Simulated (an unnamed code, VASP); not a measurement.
## PtS2 in VASP and in the unnamed code

Contents of INCAR:

```
SYSTEM = PtS2
PREC = Accurate ; ENCUT = 520
EDIFF = 1E-7 ; ISMEAR = 0
SIGMA = 0.05 ; LREAL = .False.
LASPH = .True. ; NELM = 60
ALGO = Normal ; ISIF = 2
LWAVE = .False. ; LCHARG = .False.
GGA = PE ; NBANDS = 18
```

The input KPOINTS:

```
Automatic mesh
0
Gamma
  12 12 8
  0 0 0
```

Contents of POSCAR:

```
PtS2
1.0
    3.5571242497      0.0000000000      0.0000000000
   -1.7785621249      3.0805599647      0.0000000000
    0.0000000000      0.0000000000      5.3609304840
Pt S
1 2
Direct
    0.0000000000      0.0000000000      0.0000000000
    0.3333333333      0.6666666667      0.1892342983
    0.6666666667      0.3333333333      0.8107657017
```

Input for the unnamed code:

```yaml
crystal:
  lattice:
    - [3.5571242497, 0.0, 0.0]
    - [-1.7785621249, 3.0805599647, 0.0]
    - [0.0, 0.0, 5.360930484]
  atoms:
    - { symbol: Pt, position: [0.0, 0.0, 0.0] }
    - { symbol: S, position: [0.3333333333, 0.6666666667, 0.1892342983] }
    - { symbol: S, position: [0.6666666667, 0.3333333333, 0.8107657017] }
basis:
  ecutwfc: 420
kpoints:
  mp_grid: { grid: [12, 12, 8] }
hamiltonian:
  xc: pbe
scf:
  occupations: { method: gaussian, width: 0.05 }
output:
  forces: true
  stress: true
  eigenvalues: true
  populations: true
```

Alike in both runs: task single point; functional PBE; k mesh 12 × 12 × 8; occupations gaussian, width 0.05 eV; no spin polarisation.

|  | VASP | unnamed code |
| --- | --- | --- |
| version | VASP 6.6.1 | unnamed code |
| potentials or method | VASP PAW PBE potentials, release 64 (Pt, S) | scalar-relativistic, plane waves, PAW |
| plane-wave cutoff (eV) | 520 | 420 |
| valence electrons in the cell | 22 | 30 |

|  | VASP | unnamed code | unnamed code less VASP |
| --- | --- | --- | --- |
| gap on the k mesh at the Fermi level (eV) | 1.12 | 1.11 | -0.006 |
| least direct gap on the mesh (eV) | 1.15 | 1.13 | -0.013 |
| pressure (GPa) | 20.2 | 20.7 | +0.55 |
| traceless stress, the component that is largest in VASP (GPa) | -2.68 | -2.92 | -0.246 |
| rms of the force components (eV/Å) | 1.457 | 1.478 | +0.0210 |

Atom by atom the forces differ by 0.021 eV/Å (rms over components). With one functional, cell and mesh, what is left measures potentials, basis and numerics. VASP's potentials hold 22 valence electrons a cell and the unnamed code's 30, so a difference there can come from the potentials and not from the codes.

Spin-orbit coupling is off throughout.

How long it took:

- unnamed code: 24 s of wall time on 1 thread (processor not recorded), started by `dft run input.yaml --threads 1 --pin off --max-ram 1331MiB --backend cpu --events-out ev --progress --plain --runs-dir out`.

Each run was timed once on a host shared with other jobs, which can slow it. A time includes anything else that the run computed. The unnamed code was a development build. These times show the scale of the cost.
